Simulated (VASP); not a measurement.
## GaAs: relaxation of the atoms with LDA

The system is GaAs.

```xyz
2
Lattice="-0.0148 2.7880 2.8137 2.7880 -0.0148 2.8137 2.7733 2.7733 0.0000" Properties=species:S:1:pos:R:3 pbc="T T T"
Ga    0.0000    0.0000   -0.0045
As    1.3866    1.3866    1.4113
```

This cell differs from its parent crystal: strained cell.

```yaml
Program: VASP 6.6.1
Task: relaxation of the atoms
Functional: LDA
Potentials_or_basis: VASP PAW LDA potentials, release 64 (Ga_d, As)
Cutoff: 450 eV
k_mesh: 10 × 10 × 10
Occupations: gaussian, width 0.01 eV
Spin: no spin polarisation
Dipole_correction: no
Further_INCAR_settings: ALGO = Normal; EDIFF = 1e-07; IBRION = 2; EDIFFG = -0.002; NSW = 60
```

| Property | Result |
| --- | --- |
| Energy gained by relaxing | 0.0 meV/atom |
| Ionic steps | 2 |
| Pressure after relaxing | 0.7 GPa |
| Band gap on the k mesh | 0.51 eV |

Stress tensor (GPa, compression positive):
```
0.85 0.63 0.00
0.63 0.85 0.00
0.00 0.00 0.25
```

Final structure:
```
Ga As
1.0
    -0.01475    2.78802    2.81368
     2.78802   -0.01475    2.81368
     2.77327    2.77327    0.00000
Ga As
1 1
Direct
  0.99924 0.99924 0.00076
  0.25076 0.25076 0.24924
```

Levels at points of the mesh, in eV from the valence-band top:
```tsv
k point	band 7	band 8	band 9	band 10	band 11	band 12
(0.00, 0.00, 0.00)	-0.10	-0.09	0.00	0.51	3.55	3.64
(0.50, 0.00, 0.00)	-6.95	-1.29	-1.18	0.94	4.51	4.60
(0.50, 0.50, 0.00)	-7.13	-2.89	-2.76	1.23	1.56	10.21
(0.00, 0.00, 0.50)	-6.92	-1.31	-1.27	0.84	4.48	4.52
(0.50, 0.00, 0.50)	-7.07	-2.89	-2.89	1.20	1.44	10.20
```

It took 2.5 min on 1 thread of AMD EPYC 7R13, on a shared host, peak memory 0.18 GiB.

Caveat: the cell differs from its parent crystal (strained cell); semilocal functionals underestimate gaps, and a narrow one can read as zero. A k mesh can miss the band edges.
